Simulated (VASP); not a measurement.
Wanted: the native input for a VASP 6.6.1 run.

| Property | Result |
| --- | --- |
| Task | single point |
| Functional | PBE |
| Potentials or basis | VASP PAW PBE potentials, release 64 (Ga_d, S) |
| Cutoff | 500 eV |
| k mesh | 4 × 4 × 3 |
| Occupations | gaussian, width 0.2 eV |
| Spin | no spin polarisation |
| Dipole correction | no |
| Further INCAR settings | ALGO = Normal; EDIFF = 1e-06; NBANDS = 30 |

The structure of GaS5 lies in POSCAR:

```
GaS5
1.0
    6.7296862841      0.0000000000      0.0000000000
   -3.3648431421      5.8280792816      0.0000000000
    0.0000000000      0.0000000000      4.4357275830
Ga S
1 5
Direct
    0.6666666667      0.3333333333      0.5000000000
    0.3333333333      0.6666666667      0.5000000000
    0.8958813806      0.1041186194      0.5000000000
    0.8958813806      0.7917627613      0.5000000000
    0.2082372387      0.1041186194      0.5000000000
    0.6666666667      0.3333333333      0.0000000000
```

The cell was generated, and may not be a known phase.

The input as run:

INCAR

```
SYSTEM = GaS5
PREC = Accurate
ENCUT = 500
EDIFF = 1E-6
ISMEAR = 0
SIGMA = 0.2
LREAL = .FALSE.
LASPH = .TRUE.
NELM = 120
ALGO = Normal
ISIF = 2
LWAVE = .FALSE.
LCHARG = .FALSE.
GGA = PE
NBANDS = 30
GGA_COMPAT = .FALSE.
```

KPOINTS

```
Automatic mesh
0
G
  4 4 3
  0 0 0
```

Potentials or basis: VASP PAW PBE potentials, release 64 (Ga_d, S).

Command:

```console
$ cat potpaw_PBE.64/Ga_d/POTCAR potpaw_PBE.64/S/POTCAR > POTCAR
$ mpirun -np 1 vasp_std > vasp.out
```

It gave:

```
Pressure               : 0.4 GPa
Largest force          : 0.136 eV/Å
Band gap on the k mesh : zero (an odd number of electrons rules out a gap without spin polarisation)
```

Caveat: the k points lie up to 0.47 Å⁻¹ apart, too coarse for converged energies and pressures of a metal; an odd number of electrons without spin polarisation forces a metal; a magnetic or distorted state may lie lower.

Wall time 42 s on 1 thread of Intel Xeon 8481C, with other jobs on the host, peak memory 0.27 GiB.
